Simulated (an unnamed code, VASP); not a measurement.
# Li2As5: VASP beside the unnamed code

The input INCAR:

```
PREC = Accurate
ENCUT = 520
EDIFF = 1E-7
ISMEAR = 0
SIGMA = 0.1
LREAL = F
LASPH = T
NELM = 80
ALGO = Normal
ISIF = 2
LWAVE = F
LCHARG = T
GGA = PE
LELF = T
LVHAR = T
NBANDS = 24
```

KPOINTS

```
regular mesh
0
Gamma
  3 3 4
```

The input POSCAR:

```
Li2As5
1.0
    5.9597864300      0.0000000000      0.0000000000
   -2.9798932100      5.1613264500      0.0000000000
    0.0000000000      0.0000000000      5.0925423500
Li As
2 5
Direct
    0.0000000000      0.0000000000      0.6699625000
    0.0000000000      0.0000000000      0.3300375000
    0.3333333300      0.6666666700      0.5000000000
    0.6666666700      0.3333333300      0.5000000000
    0.5000000000      0.0000000000      0.5000000000
    0.0000000000      0.5000000000      0.5000000000
    0.5000000000      0.5000000000      0.5000000000
```

Input for the unnamed code:

```yaml
crystal:
  lattice:
    - [5.95978643, 0.0, 0.0]
    - [-2.97989321, 5.16132645, 0.0]
    - [0.0, 0.0, 5.09254235]
  atoms:
    - { symbol: Li, position: [0.0, 0.0, 0.6699625] }
    - { symbol: Li, position: [0.0, 0.0, 0.3300375] }
    - { symbol: As, position: [0.33333333, 0.66666667, 0.5] }
    - { symbol: As, position: [0.66666667, 0.33333333, 0.5] }
    - { symbol: As, position: [0.5, 0.0, 0.5] }
    - { symbol: As, position: [0.0, 0.5, 0.5] }
    - { symbol: As, position: [0.5, 0.5, 0.5] }
basis:
  ecutwfc: 420
kpoints:
  mp_grid: { grid: [3, 3, 4] }
hamiltonian:
  xc: pbe
scf:
  occupations: { method: gaussian, width: 0.1 }
  lower_state_search: "off"
output:
  forces: true
  stress: true
  eigenvalues: true
```

Alike in both runs: task single point; functional PBE; k mesh 3 × 3 × 4; occupations gaussian, width 0.1 eV; no spin polarisation.

|  | VASP | unnamed code |
| --- | --- | --- |
| version | VASP 6.6.1 | unnamed code |
| potentials or method | VASP PAW PBE potentials, release 64 (Li_sv, As) | scalar-relativistic, plane waves, PAW |
| plane-wave cutoff (eV) | 520 | 420 |
| valence electrons in the cell | 31 | 81 |

|  | VASP | unnamed code | unnamed code less VASP |
| --- | --- | --- | --- |
| gap on the k mesh at the Fermi level (eV) | none | none | - |
| rms of the force components (eV/Å) | 0.797 | 0.801 | +0.0042 |

Atom by atom the forces differ by 0.004 eV/Å (rms over components). A gap of «none» marks a metal or a gap that the smearing closes. With one functional, cell and mesh, what is left measures potentials, basis and numerics. VASP's potentials hold 31 valence electrons a cell and the unnamed code's 81, so a difference there can come from the potentials and not from the codes.

The k mesh is coarse, so the values compare programs but aren't converged. Noted on VASP's run: the cutoff is under 1.25 times that of the potentials, so the pressure is a little rough.

Time and hardware:

|  | VASP | unnamed code |
| --- | --- | --- |
| wall time | not given | 1.4 s |
| run on | 1 core | 1 thread |
| processor | Intel Xeon Platinum 8259CL (Skylake/Cascade Lake) | AMD EPYC 9R45 (Zen 5) |
| launch command | `mpirun -np 1 vasp_std > vasp.out` | `dft run input.yaml --threads 1 --pin off --max-ram 2048MiB --backend cpu --events-out ev --progress --plain --runs-dir out` |

Each time is that of a single run on a host shared with other jobs, which can slow it. A run may also have computed things that aren't shown. The unnamed code was a development build.
